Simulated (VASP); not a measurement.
Wanted: the native input for a VASP 6.6.1 run.

| Property | Result |
| --- | --- |
| Task | relaxation of cell and atoms |
| Functional | PBE |
| Potentials or basis | VASP PAW PBE potentials, release 64 (Na_pv, Ga_d, Os, C, N) |
| Cutoff | 600 eV |
| k mesh | 6 × 6 × 6 |
| Occupations | gaussian, width 0.1 eV |
| Spin | no spin polarisation |
| Dipole correction | no |
| Further INCAR settings | LREAL = Auto; ALGO = Normal; EDIFF = 1e-07; IBRION = 2; EDIFFG = -0.01; NSW = 100; ISIF = 3 |

The structure of Na2GaOsC6N6 lies in POSCAR:

```
Na2GaOsC6N6
1.0
    0.0000000000      5.2326624914      5.2326624914
    5.2326624914      0.0000000000      5.2326624914
    5.2326624914      5.2326624914      0.0000000000
Na Ga Os C N
2 1 1 6 6
Direct
    0.2500000000      0.2500000000      0.2500000000
    0.7500000000      0.7500000000      0.7500000000
    0.5000000000      0.5000000000      0.5000000000
    0.0000000000      0.0000000000      0.0000000000
    0.8068881016      0.1931118984      0.1931118984
    0.1931118984      0.8068881016      0.1931118984
    0.1931118984      0.1931118984      0.8068881016
    0.1931118984      0.8068881016      0.8068881016
    0.8068881016      0.1931118984      0.8068881016
    0.8068881016      0.8068881016      0.1931118984
    0.6945747018      0.3054252982      0.3054252982
    0.3054252982      0.6945747018      0.3054252982
    0.3054252982      0.3054252982      0.6945747018
    0.3054252982      0.6945747018      0.6945747018
    0.6945747018      0.3054252982      0.6945747018
    0.6945747018      0.6945747018      0.3054252982
```

The input as run:

INCAR

```
PREC = Accurate
ENCUT = 600
EDIFF = 1E-7
ISMEAR = 0
SIGMA = 0.1
LREAL = Auto
LASPH = T
NELM = 100
ALGO = Normal
ISIF = 3
LWAVE = F
LCHARG = F
GGA = PE
IBRION = 2
NSW = 100
EDIFFG = -0.01
```

KPOINTS

```
Automatic mesh
0
Gamma
  6 6 6
```

Potentials or basis: VASP PAW PBE potentials, release 64 (Na_pv, Ga_d, Os, C, N).

Launch:

```bash
$ cat potpaw_PBE.64/Na_pv/POTCAR potpaw_PBE.64/Ga_d/POTCAR potpaw_PBE.64/Os/POTCAR potpaw_PBE.64/C/POTCAR potpaw_PBE.64/N/POTCAR > POTCAR
$ mpirun -np 1 vasp_std > vasp.out
```

Results of the run:

```yaml
Relaxed_volume: 17.95 Å³/atom
Relaxed_cell: a = 7.406 Å, b = 7.406 Å, c = 7.406 Å, α = 60.00°, β = 60.00°, γ = 60.00°
Space_group_after_relaxing_to_0.1_Å: Fm-3m (No. 225)
Energy_gained_by_relaxing: 0.1 meV/atom
Ionic_steps: 5
Pressure_after_relaxing: 0.0 GPa
Band_gap_on_the_k_mesh: zero (an odd number of electrons rules out a gap without spin polarisation)
```

Caveat: spin-orbit coupling is left out, which moves the levels of the heavy elements; an odd number of electrons without spin polarisation forces a metal; a magnetic or distorted state may lie lower.

Run time: 66 min on 1 thread of Intel Xeon 8259CL, on a shared host, peak memory 0.66 GiB.
